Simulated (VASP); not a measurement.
A run of VASP 6.6.1:

The input INCAR:

```
PREC = Accurate
ENCUT = 520
EDIFF = 1E-6
ISMEAR = -1
SIGMA = 0.06122561905347299
LREAL = F
LASPH = T
NELM = 60
ALGO = Normal
ISIF = 2
LWAVE = F
LCHARG = F
GGA = PE
NBANDS = 12
```

File KPOINTS:

```
regular mesh
0
Gamma
  20 20 20
```

The input POSCAR:

```
Tl
1.0
   -2.0019478107      2.0019478107      2.0019478107
    2.0019478107     -2.0019478107      2.0019478107
    2.0019478107      2.0019478107     -2.0019478107
Tl
1
Direct
    0.0000000000      0.0000000000      0.0000000000
```

Potentials or basis: VASP PAW PBE potentials, release 64 (Tl_d).

The run is started by

```bash
$ cat potpaw_PBE.64/Tl_d/POTCAR > POTCAR
$ mpirun -np 1 vasp_std > vasp.out
```

Hardware: 1 thread of Intel(R) Xeon(R) Platinum 8259CL CPU @ 2.50GHz (Skylake/Cascade Lake), on a shared host.

**Question.** Estimate the wall time of this run.

**Answer.** It took 58 s on 1 thread of Intel(R) Xeon(R) Platinum 8259CL CPU @ 2.50GHz (Skylake/Cascade Lake), on a shared host, peak memory 0.23 GiB. Counts: scf iterations 11, k points 256.
